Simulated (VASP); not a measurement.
CeCr2B2C:

```
CELL_PARAMETERS angstrom
3.80041 0.00000 0.00000
0.00000 3.80041 0.00000
0.00000 0.00000 5.00567
ATOMIC_POSITIONS crystal
Ce 0.00000 0.00000 0.00000
B 0.50000 0.50000 0.22400
B 0.50000 0.50000 0.77600
Cr 0.00000 0.50000 0.50000
Cr 0.50000 0.00000 0.50000
C 0.00000 0.00000 0.50000
```

| Quantity | Value |
| --- | --- |
| Program | VASP 6.6.1 |
| Task | relaxation of cell and atoms |
| Functional | r2SCAN |
| Potentials or basis | VASP PAW PBE potentials, release 64 (Ce, B, Cr_pv, C) |
| Cutoff | 600 eV |
| k mesh | 5 × 5 × 4 |
| Occupations | tetrahedron |
| Spin | no spin polarisation |

At the start: pressure -6.7 GPa; volume 12.05 Å³/atom.

Question: How do energy, volume and symmetry change on relaxing?

Answer: Over 14 steps the energy falls by 18.5 meV/atom and the volume is 11.61 Å³/atom (-3.6 %); space group P4/mmm (No. 123, to 0.1 Å) before and after.

The path:
| step | energy change (eV) | largest force (eV/Å) | pressure (GPa) | volume (Å³) |
| --- | --- | --- | --- | --- |
| 1 | 0.0000 | 0.1468 | -6.69 | 72.30 |
| 2 | 0.0402 | 0.3309 | 10.22 | 67.16 |
| 3 | -0.0520 | 0.2288 | -0.10 | 70.04 |
| 4 | -0.0521 | 0.2259 | 0.05 | 69.99 |
| 5 | -0.0545 | 0.2401 | 0.06 | 69.94 |
| 6 | -0.0689 | 0.2430 | 0.15 | 69.78 |
| 7 | -0.0993 | 0.1490 | 0.66 | 69.46 |
| 8 | -0.0564 | 0.6976 | 3.41 | 68.82 |
| 9 | -0.1053 | 0.0805 | 0.93 | 69.35 |
| 10 | -0.1087 | 0.0512 | 1.28 | 69.26 |
| 11 | -0.1097 | 0.0118 | -1.02 | 69.98 |
| 12 | -0.1111 | 0.0156 | -0.06 | 69.67 |
| 13 | -0.1111 | 0.0149 | -0.09 | 69.68 |
| 14 | -0.1112 | 0.0055 | -0.08 | 69.68 |

Final structure:
```xyz
6
Lattice="3.7624 0.0000 0.0000 0.0000 3.7624 0.0000 0.0000 0.0000 4.9224" Properties=species:S:1:pos:R:3 pbc="T T T"
Ce    0.0000    0.0000    0.0000
B     1.8812    1.8812    0.9562
B     1.8812    1.8812    3.9662
Cr    0.0000    1.8812    2.4612
Cr    1.8812    0.0000    2.4612
C     0.0000    0.0000    2.4612
```

Caveat: the PAW data sets were made with another functional, which shifts forces and pressure a little; the run has no spin polarisation; semilocal functionals describe open f shells poorly, which spoils levels, moments and volumes; tetrahedron occupations give inexact forces and stress in metals.

Timing: the r2SCAN cell relaxation behind this (6 atoms in its input) took 34 min of wall time on one MPI rank of Intel Xeon Platinum 8124M (Skylake/Cascade Lake). The command was `mpirun -np 1 vasp_std > vasp.out`. The host was shared with other jobs, which can slow a run.
